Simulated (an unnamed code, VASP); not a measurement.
**LiH in VASP and in the unnamed code**

File INCAR:

```
SYSTEM = LiH
ALGO = Normal
EDIFF = 1E-7
ENCUT = 520
GGA = CA
ISIF = 2
ISMEAR = 0
LASPH = .True.
LCHARG = .False.
LREAL = .False.
LWAVE = .False.
NBANDS = 12
NELM = 100
PREC = Accurate
SIGMA = 0.01
```

The input KPOINTS:

```
k-points
0
Gamma
  12 12 6
  0 0 0
```

Contents of POSCAR:

```
LiH
1.0
    2.7815484418      0.0000000000      0.0000000000
   -1.3907742209      2.4088916124      0.0000000000
    0.0000000000      0.0000000000      4.8729606993
Li H
2 2
Direct
    0.0000000000      0.0000000000      0.0000000000
    0.0000000000      0.0000000000      0.5000000000
    0.3333333333      0.6666666667      0.2500000000
    0.6666666667      0.3333333333      0.7500000000
```

Input for the unnamed code:

```yaml
crystal:
  lattice:
    - [2.7815484418, 0.0, 0.0]
    - [-1.3907742209, 2.4088916124, 0.0]
    - [0.0, 0.0, 4.8729606993]
  atoms:
    - { symbol: Li, position: [0.0, 0.0, 0.0] }
    - { symbol: Li, position: [0.0, 0.0, 0.5] }
    - { symbol: H, position: [0.3333333333, 0.6666666667, 0.25] }
    - { symbol: H, position: [0.6666666667, 0.3333333333, 0.75] }
kpoints:
  mp_grid: { grid: [12, 12, 6] }
  band_path:
    path:
      - [0.0, 0.0, 0.0]
      - [0.5, 0.0, 0.0]
      - [0.3333333333, 0.3333333333, 0.0]
      - [0.0, 0.0, 0.5]
      - [0.5, 0.0, 0.5]
      - [0.3333333333, 0.3333333333, 0.5]
      - [0.0, 0.5, 0.0]
      - [0.0, -0.5, 0.416667]
      - [0.5, 0.0, 0.25]
    npoints: 1
hamiltonian:
  xc: lda
scf:
  occupations: { method: fixed }
  n_extra_bands: 5
output:
  forces: true
  stress: true
  eigenvalues: true
```

Alike in both runs: task single point; functional LDA; k mesh 12 × 12 × 6; no spin polarisation.

|  | VASP | unnamed code |
| --- | --- | --- |
| version | VASP 6.6.1 | unnamed code |
| potentials or method | VASP PAW LDA potentials, release 64 (Li_sv, H) | plane waves, PAW |
| plane-wave cutoff (eV) | 520 | 420 |
| occupations | gaussian, width 0.01 eV | fixed |
| valence electrons in the cell | 8 | 8 |

```tsv
	VASP	unnamed code	unnamed code less VASP
gap on the k mesh at the Fermi level (eV)	4.05	4.05	+0.001
```

LDA's correlation is that of Perdew and Zunger in VASP and of Perdew and Wang (1992) in the unnamed code.

Noted on VASP's run: the cutoff is under 1.25 times that of the potentials, so the pressure is a little rough.

How long it took:

- unnamed code: 3 s of wall time on 2 threads of an Intel Xeon at 2.5 GHz (Skylake/Cascade Lake), started by `dft run input.yaml --threads 2 --pin off --max-ram 2211MiB --backend cpu --events-out ev --progress --plain --runs-dir out`.

Each time is that of a single run on a shared host, so it is rough. A time includes anything else that the run computed. The unnamed code was a development build.
